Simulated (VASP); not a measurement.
# MgSe (Imm2) in VASP: notebook

Runs on MgSe. Level: LDA. Tasks: single point.

Everything below comes from runs of VASP 6.6.1. Logs are shortened: lines on timing, memory, paths and dates and some standing lists are left out, and cuts for length are marked.

### 1 The cell of the first run

Symmetry: Imm2, No. 44, orthorhombic system. The conventional cell has a = 4.141 Å, b = 4.193 Å, c = 5.857 Å, α = 90.00°, β = 90.00°, γ = 90.00°. Within 3.4 Å of Mg (site symmetry mm2) lie 4 Se at 2.54 to 2.55 Å. Se (site symmetry mm2) has 4 Mg at 2.54 to 2.55 Å within 3.4 Å.

### 2 Single point, LDA (strained cell)

The input, INCAR:

```
  PREC = Accurate
  ENCUT = 600
  EDIFF = 1E-6
  ISMEAR = 0
  SIGMA = 0.02
  LREAL = False
  LASPH = True
  NELM = 120
  ALGO = Normal
  ISIF = 2
  LWAVE = False
  LCHARG = False
  GGA = CA
  NBANDS = 11
  GGA_COMPAT = False
```

The input, KPOINTS:

```
regular mesh
0
Gamma
  6 6 6
```

The input, POSCAR:

```
MgSe
1.0
    0.0183485511      2.9467773065      2.9284287554
    2.9467773065      0.0183485511      2.9284287554
    2.9651258576      2.9651258576      0.0000000000
Mg Se
1 1
Direct
    0.0012242598      0.0012242598     -0.0012242598
    0.2487757402      0.2487757402      0.2512242598
```

Potentials or basis: VASP PAW LDA potentials, release 64 (Mg, Se).

On the command line:

```bash
$ cat potpaw_LDA.64/Mg/POTCAR potpaw_LDA.64/Se/POTCAR > POTCAR
$ mpirun -np 1 vasp_std > vasp.out
```

OUTCAR:

```text
PREC = Accurate
   ENCUT = 600
   EDIFF = 1E-6
   ISMEAR = 0
   LREAL = False
   LASPH = True
   NELM = 120
   ISIF = 2
   GGA = CA

 ion  position               nearest neighbor table
   1  0.001  0.001  0.999-   2 2.54   2 2.54   2 2.55   2 2.55
   2  0.249  0.249  0.251-   1 2.54   1 2.54   1 2.55   1 2.55

  LATTYP: Found a body centered orthorhombic cell.
 ALAT       =     4.1414236623
 B/A-ratio  =     1.0125313283
 C/A-ratio  =     1.4142135624

  Lattice vectors:

 A1 = (   2.9467773065,   0.0183485511,  -2.9284287554)
 A2 = (  -2.9467773065,  -0.0183485511,  -2.9284287554)
 A3 = (   0.0183485511,   2.9467773065,   2.9284287554)

Analysis of symmetry for initial positions (statically):
=====================================================================
 Subroutine PRICEL returns:
 Original cell was already a primitive cell.

 Routine SETGRP: Setting up the symmetry group for a
 body centered orthorhombic supercell.

 Subroutine GETGRP returns: Found  4 space group operations
 (whereof  4 operations were pure point group operations)
 out of a pool of  8 trial point group operations.

The static configuration has the point symmetry C_2v.

Analysis of symmetry for dynamics (positions and initial velocities):
=====================================================================
 Subroutine PRICEL returns:
 Original cell was already a primitive cell.

 Routine SETGRP: Setting up the symmetry group for a
 body centered orthorhombic supercell.

 Subroutine GETGRP returns: Found  4 space group operations
 (whereof  4 operations were pure point group operations)
 out of a pool of  8 trial point group operations.

The dynamic configuration has the point symmetry C_2v.

 Subroutine INISYM returns: Found  4 space group operations
 (whereof  4 operations are pure point group operations),
 and found     1 'primitive' translations

----------------------------------------------------------------------------------------

                                     Primitive cell

  volume of cell :      50.8560

  direct lattice vectors                    reciprocal lattice vectors
     0.018348551  2.946777307  2.928428755    -0.170740025  0.170740025  0.170740025
     2.946777307  0.018348551  2.928428755     0.170740025 -0.170740025  0.170740025
     2.965125858  2.965125858  0.000000000     0.168626906  0.168626906 -0.170740025

  length of vectors
     4.154458826  4.154458826  4.193321202     0.295730399  0.295730399  0.293295454

  position of ions in fractional coordinates (direct lattice)
     0.001224260  0.001224260  0.998775740
     0.248775740  0.248775740  0.251224260

  ion indices of the primitive-cell ions
   primitive index   ion index
                 1           1
                 2           2

----------------------------------------------------------------------------------------

 KPOINTS: regular mesh

Automatic generation of k-mesh.
 Grid dimensions read from file:
 generate k-points for:    6    6    6

 Generating k-lattice:

  Cartesian coordinates                     Fractional coordinates (reciprocal lattice)
    -0.028456671  0.028456671  0.028456671     0.166666667  0.000000000  0.000000000
     0.028456671 -0.028456671  0.028456671     0.000000000  0.166666667  0.000000000
     0.028104484  0.028104484 -0.028456671     0.000000000  0.000000000  0.166666667

  Length of vectors
     0.049288400  0.049288400  0.048882576

  Shift w.r.t. Gamma in fractional coordinates (k-lattice)
     0.000000000  0.000000000  0.000000000

 Subroutine IBZKPT returns following result:
 ===========================================

 Found     46 irreducible k-points:

 Following reciprocal coordinates:
            Coordinates               Weight
  0.000000  0.000000  0.000000      1.000000
  0.166667  0.000000  0.000000      4.000000
  0.333333  0.000000  0.000000      4.000000
  0.500000 -0.000000  0.000000      2.000000
  0.166667  0.166667  0.000000      2.000000
  0.333333  0.166667  0.000000      4.000000
[... 16 lines left out ...]
 -0.166667  0.333333  0.166667      4.000000
  0.500000  0.500000  0.166667      4.000000
 [... further k-points ...]
   k-points           NKPTS =     46   k-points in BZ     NKDIM =     46   number of bands    NBANDS=     11
   number of dos      NEDOS =    301   number of ions     NIONS =      2
   total plane-waves  NPLWV =  46656
   dimension x,y,z NGX =    36 NGY =   36 NGZ =   36
   dimension x,y,z NGXF=    72 NGYF=   72 NGZF=   72
   ions per type =               1   1
   NGX,Y,Z   is equivalent  to a cutoff of  14.41, 14.41, 14.27 a.u.
   NGXF,Y,Z  is equivalent  to a cutoff of  28.81, 28.81, 28.54 a.u.
 SYSTEM =  unknown system
   PREC   = accura    normal or accurate (medium, high low for compatibility)
   ISTART =      0    job   : 0-new  1-cont  2-samecut
   ICHARG =      2    charge: 1-file 2-atom 10-const
   ISPIN  =      1    spin polarized calculation?
   LNONCOLLINEAR =      F non collinear calculations
   LSORBIT =      F    spin-orbit coupling
   LASPH  =      T    aspherical Exc in radial PAW
   ENCUT  =  600.0 eV  44.10 Ry    6.64 a.u.   8.30  8.30  8.38*2*pi/ulx,y,z
   NELM   =    120;   NELMIN=  2; NELMDL= -5     # of ELM steps
   EDIFF  = 0.1E-05   stopping-criterion for ELM
   LREAL  =      F    real-space projection
   EDIFFG = 0.1E-04   stopping-criterion for IOM
   NSW    =      0    number of steps for IOM
   IBRION =     -1    ionic relax: 0-MD 1-quasi-New 2-CG
   NFREE  =      0    steps in history (QN), initial steepest desc. (CG)
   ISIF   =      2    stress and relaxation
   ISYM   =      2    0-nonsym 1-usesym 2-fastsym
   POTIM  = 0.5000    time-step for ionic-motion
   TEBEG  =    0.0;   TEEND  =   0.0 temperature during run
   PSTRESS=    0.0 pullay stress
   NELECT =       8.0000    total number of electrons
   NUPDOWN=      -1.0000    fix difference up-down
   EMIN   =  10.00;   EMAX   =-10.00  energy-range for DOS
   EFERMI =   0.00;   METHOD = LEGACY
   ISMEAR =     0;   SIGMA  =   0.02  broadening in eV -4-tet -1-fermi 0-gaus
   EFERMI_NEDOS =   21; number of points for ismear=-14 and -15
   IALGO  =     38    algorithm
   IMIX   =      4    mixing-type and parameters
     AMIX     =   0.40;   BMIX     =  1.00
     AMIX_MAG =   1.60;   BMIX_MAG =  1.00
  volume/ion in A,a.u.               =      25.43       171.60
  Fermi-wavevector in a.u.,A,eV,Ry     =   0.883739  1.670025 10.626076  0.780995
  Thomas-Fermi vector in A             =   2.004545
   LORBIT       =      0    0 simple, 1 ext, 2 COOP (PROOUT), +10 PAW based schemes
   GGA     = CA    functional components
   LHFCALC =     F    Hartree Fock is set to
   AEXX    =    0.0000 exact exchange contribution
   IVDW    =     0    specifies the selected vdW correction
   LEPSILON=     F    determine dielectric tensor
   LRPA    =     F    only Hartree local field effects (RPA)
 non-spin polarized calculation
 Gauss-broadening in eV      SIGMA  =   0.02
  energy-cutoff  :      600.00
  volume of cell :       50.86
 maximum number of plane-waves:      1712
 NGX is ok and might be reduce to    36
   NGX = 17   NGY = 17   NGZ = 17

 number of electron       8.0000000 magnetization

 Free energy of the ion-electron system (eV)
  ---------------------------------------------------
  ext. energy  EPLUGINS =         0.00000000
  ---------------------------------------------------
  free energy    TOTEN  =        -8.46830743 eV

  energy without entropy =       -8.46830743  energy(sigma->0) =       -8.46830743

 E-fermi :   0.9718     XC(G=0):  -8.6411

 val. band max:        0.8084387433   @ k =   0.0000   0.0000   0.0000
 cond. band min:       3.3163358288   @ k =   0.0000   0.0000   0.0000
 fundamental gap:      2.5078970855
 Fermi energy:         0.9718053145

 k-point     1 :       0.0000    0.0000    0.0000
  band No.  band energies     occupation
      1     -10.9766      2.00000
      2       0.7308      2.00000
      3       0.7856      2.00000
      4       0.8084      2.00000
      5       3.3163      0.00000
      6       7.7638      0.00000
      7       7.8458      0.00000
      8       7.9193      0.00000
      9      11.0438      0.00000
     10      11.1482      0.00000
     11      12.3734      0.00000

 k-point     2 :       0.1667    0.0000    0.0000
  band No.  band energies     occupation
      1     -10.8390      2.00000
      2      -0.4605      2.00000
      3       0.6209      2.00000
      4       0.6840      2.00000
      5       4.4341      0.00000
      6       7.6925      0.00000
      7       8.0296      0.00000
      8       8.1364      0.00000
      9      10.2860      0.00000
     10      10.3956      0.00000
     11      12.0364      0.00000

 k-point     3 :       0.3333    0.0000    0.0000
  band No.  band energies     occupation
      1     -10.5339      2.00000
      2      -1.9822      2.00000
      3       0.4253      2.00000
      4       0.4892      2.00000
      5       4.9519      0.00000
      6       7.8107      0.00000
      7       7.9212      0.00000
      8       8.4669      0.00000
      9      11.1868      0.00000
     10      11.2920      0.00000
     11      11.4176      0.00000

 k-point     4 :       0.5000   -0.0000    0.0000
  band No.  band energies     occupation
      1     -10.3623      2.00000
      2      -2.5958      2.00000
      3       0.3373      2.00000
      4       0.4015      2.00000
      5       4.8752      0.00000
      6       7.5391      0.00000
      7       7.6531      0.00000
      8       8.8802      0.00000
      9      12.3368      0.00000
     10      13.6590      0.00000
     11      13.7279      0.00000

 k-point     5 :       0.1667    0.1667    0.0000
  band No.  band energies     occupation
      1     -10.7943      2.00000
      2      -0.4610      2.00000
      3       0.3681      2.00000
      4       0.4583      2.00000
      5       4.8808      0.00000
      6       6.8997      0.00000
      7       8.5706      0.00000
      8       8.6925      0.00000
      9       8.9103      0.00000
     10      11.5051      0.00000
     11      14.0130      0.00000
[... 211 lines left out ...]
 k-point    21 :       0.5000    0.3333    0.1667
  band No.  band energies     occupation
      1     -10.3320      2.00000
      2      -1.9266      2.00000
      3      -0.7212      2.00000
      4      -0.0243      2.00000
      5       5.8475      0.00000
      6       6.9897      0.00000
      7       7.5079      0.00000
      8       9.9595      0.00000
      9      10.7308      0.00000
     10      13.0981      0.00000
     11      14.6087      0.00000

 k-point    22 :      -0.3333    0.3333    0.1667
  band No.  band energies     occupation
      1     -10.2143      2.00000
      2      -2.0257      2.00000
      3      -1.0873      2.00000
      4      -0.2701      2.00000
      5       5.9512      0.00000
      6       6.9100      0.00000
      7       8.6278      0.00000
      8       9.4101      0.00000
      9      10.8741      0.00000
     10      12.9033      0.00000
     11      14.5529      0.00000

 k-point    23 :      -0.1667    0.3333    0.1667
  band No.  band energies     occupation
      1     -10.3288      2.00000
      2      -1.9311      2.00000
      3      -0.6874      2.00000
      4      -0.0531      2.00000
      5       5.8383      0.00000
      6       6.9719      0.00000
      7       7.4474      0.00000
      8       9.9048      0.00000
      9      10.7363      0.00000
     10      13.1728      0.00000
     11      14.6464      0.00000

 k-point    24 :       0.5000    0.5000    0.1667
  band No.  band energies     occupation
      1     -10.2245      2.00000
      2      -2.1019      2.00000
      3      -0.8107      2.00000
      4      -0.1940      2.00000
      5       4.7167      0.00000
      6       6.3099      0.00000
      7       9.5813      0.00000
      8      10.4504      0.00000
      9      11.7094      0.00000
     10      13.7794      0.00000
     11      14.7427      0.00000

 [... further k-points ...]

------------------------ aborting loop because EDIFF is reached ----------------------------------------

  FORCE on cell =-STRESS in cart. coord.  units (eV):
  Direction    XX          YY          ZZ          XY          YZ          ZX
  --------------------------------------------------------------------------------------
  -------------------------------------------------------------------------------------
  Total       -0.1356136     -0.1356136     -0.1034674     -0.0933109      0.0000000      0.0000000
  in kB       -4.2723961     -4.2723961     -3.2596554     -2.9396837      0.0000000      0.0000000
  external PRESSURE =      -3.9348159 kB  Pullay stress =       0.0000000 kB

 VOLUME and BASIS-vectors are now :
 -----------------------------------------------------------------------------
  energy-cutoff  :      600.00
  volume of cell :       50.86
      direct lattice vectors                 reciprocal lattice vectors
     0.018348551  2.946777307  2.928428755    -0.170740025  0.170740025  0.170740025
     2.946777307  0.018348551  2.928428755     0.170740025 -0.170740025  0.170740025
     2.965125858  2.965125858  0.000000000     0.168626906  0.168626906 -0.170740025

 POSITION                                       TOTAL-FORCE (eV/Angst)
 -----------------------------------------------------------------------------------
      2.96513      2.96513      0.00717         0.000000      0.000000      0.001379
      1.48256      1.48256      1.45704         0.000000      0.000000     -0.001379
 -----------------------------------------------------------------------------------
    total drift:                                0.000000      0.000000     -0.000070

  FREE ENERGIE OF THE ION-ELECTRON SYSTEM (eV)
  ---------------------------------------------------
  free  energy   TOTEN  =        -8.4683074255 eV

  energy  without entropy=       -8.4683074255  energy(sigma->0) =       -8.46830743
```

Wall time 20 s (1 thread of Intel Xeon Platinum 8375C at 2.90GHz (Ice Lake), shared host); peak memory 0.19 GiB.

Results:

```yaml
Free_energy: -8.4683 eV
Pressure: -0.4 GPa
Band_gap_on_the_k_mesh: 2.51 eV
```

Levels at points of the mesh, in eV from the valence-band top:
| k point | band 2 | band 3 | band 4 | band 5 | band 6 | band 7 |
| --- | --- | --- | --- | --- | --- | --- |
| (0.00, 0.00, 0.00) | -0.08 | -0.02 | 0.00 | 2.51 | 6.96 | 7.04 |
| (0.50, 0.00, 0.00) | -3.40 | -0.47 | -0.41 | 4.07 | 6.73 | 6.84 |
| (0.50, 0.50, 0.00) | -3.10 | -1.28 | -1.17 | 3.18 | 4.71 | 10.79 |
| (0.00, 0.00, 0.50) | -3.43 | -0.40 | -0.40 | 4.12 | 6.85 | 6.85 |
| (0.50, 0.00, 0.50) | -3.13 | -1.20 | -1.19 | 3.20 | 4.75 | 10.71 |

Caveat: the cell differs from its parent crystal (strained cell).

### 3 Single point, LDA (strained cell)

The input, INCAR:

```
PREC = Accurate
ENCUT = 600
EDIFF = 1E-6
ISMEAR = 0
SIGMA = 0.02
LREAL = False
LASPH = True
NELM = 120
ALGO = Normal
ISIF = 2
LWAVE = False
LCHARG = True
GGA = CA
LELF = True
LVHAR = True
NBANDS = 11
GGA_COMPAT = False
```

The input, KPOINTS:

```
Automatic mesh
0
Gamma
  6 6 6
```

The input, POSCAR:

```
MgSe
1.0
    0.0182016333      2.9469242243      2.9250158949
    2.9469242243      0.0182016333      2.9250158949
    2.9651258576      2.9651258576      0.0000000000
Mg Se
1 1
Direct
    0.0012242598      0.0012242598     -0.0012242598
    0.2487757402      0.2487757402      0.2512242598
```

Potentials or basis: VASP PAW LDA potentials, release 64 (Mg, Se).

On the command line:

```bash
$ cat potpaw_LDA.64/Mg/POTCAR potpaw_LDA.64/Se/POTCAR > POTCAR
$ mpirun -np 1 vasp_std > vasp.out
```

Wall time 22 s (1 thread of Intel Xeon Platinum 8375C at 2.90GHz (Ice Lake), shared host); peak memory 0.19 GiB.

It converged, with:

- Free energy: -8.4684 eV
- Pressure: -0.4 GPa
- Band gap on the k mesh: 2.51 eV

Stress tensor (GPa, compression positive):
```
-0.40 -0.29  0.00
-0.29 -0.40  0.00
 0.00  0.00 -0.28
```

Levels at points of the mesh, in eV from the valence-band top:
```csv
k point,band 1,band 2,band 3,band 4,band 5,band 6,band 7,band 8,band 9
"(0.00, 0.00, 0.00)",-11.79,-0.08,-0.02,0.00,2.51,6.96,7.04,7.11,10.23
"(0.50, 0.00, 0.00)",-11.17,-3.41,-0.47,-0.40,4.07,6.73,6.85,8.08,11.54
"(0.50, 0.50, 0.00)",-10.97,-3.10,-1.28,-1.17,3.18,4.70,10.81,11.24,11.26
"(0.00, 0.00, 0.50)",-11.19,-3.43,-0.40,-0.39,4.13,6.85,6.86,8.08,11.50
"(0.50, 0.00, 0.50)",-10.98,-3.14,-1.19,-1.19,3.20,4.76,10.71,11.22,11.35
```

Caveat: the cell differs from its parent crystal (strained cell).

### 4 Single point, LDA (strained cell)

The input, INCAR:

```
PREC     = Accurate       # precision mode
ENCUT    = 600            # plane-wave cutoff, eV
EDIFF    = 1E-6           # SCF threshold, eV
ISMEAR   = 0              # smearing method
SIGMA    = 0.02           # smearing width, eV
LREAL    = False          # projectors in reciprocal space
LASPH    = True           # aspherical terms in the spheres
NELM     = 120            # most SCF steps
ALGO     = Normal         # electronic algorithm
ISIF     = 2              # what is computed and relaxed
LWAVE    = False          # write WAVECAR
LCHARG   = False          # write CHGCAR
NBANDS   = 11             # bands
GGA_COMPAT= False
```

KPOINTS is that of step 3.

The input, POSCAR:

```
MgSe
1.0
    0.0166345511      2.9484913065      2.9190605967
    2.9484913065      0.0166345511      2.9190605967
    2.9651258576      2.9651258576      0.0000000000
Mg Se
1 1
Direct
    0.0011600514      0.0011600514     -0.0011600514
    0.2488399486      0.2488399486      0.2511600514
```

On the command line:

```bash
$ cat potpaw_LDA.64/Mg/POTCAR potpaw_LDA.64/Se/POTCAR > POTCAR
$ mpirun -np 1 vasp_std > vasp.out
```

Run time: 21 s. Hardware: 1 thread of Intel Xeon Platinum 8375C at 2.90GHz (Ice Lake), shared host; peak memory 0.19 GiB.

It converged, with:

```yaml
Free_energy: -8.4685 eV
Pressure: -0.3 GPa
Band_gap_on_the_k_mesh: 2.52 eV
```

Stress tensor (GPa, compression positive):
```
-0.36 -0.25  0.00
-0.25 -0.36  0.00
 0.00  0.00 -0.20
```

Levels at points of the mesh, in eV from the valence-band top:
```
           k point  band 2  band 3  band 4  band 5  band 6  band 7
(0.00, 0.00, 0.00)   -0.07   -0.01    0.00    2.52    6.97    7.05
(0.50, 0.00, 0.00)   -3.41   -0.47   -0.39    4.08    6.73    6.87
(0.50, 0.50, 0.00)   -3.09   -1.28   -1.18    3.18    4.70   10.85
(0.00, 0.00, 0.50)   -3.43   -0.40   -0.38    4.13    6.84    6.88
(0.50, 0.00, 0.50)   -3.14   -1.19   -1.18    3.21    4.77   10.72
```

Caveat: the cell differs from its parent crystal (strained cell).

### 5 Overview

```csv
cell,gap on the mesh (eV),pressure (GPa)
"a = 4.154, b = 4.154, c = 4.193 Å, angles 59.7, 59.7, 59.8°, 2 atoms, atomic positions A",2.51,-0.4
"a = 4.152, b = 4.152, c = 4.193 Å, angles 59.7, 59.7, 59.8°, 2 atoms, atomic positions A",2.51,-0.4
"a = 4.149, b = 4.149, c = 4.193 Å, angles 59.6, 59.6, 60.0°, 2 atoms, atomic positions B",2.52,-0.3
```

Alike in all rows: task single point; level LDA; potentials or basis VASP PAW LDA potentials, release 64 (Mg, Se); no spin polarisation; k mesh 6 × 6 × 6; cutoff (eV) 600; smearing gaussian 0.02 eV.

Absolute energies hang on the potentials; compare differences alone.
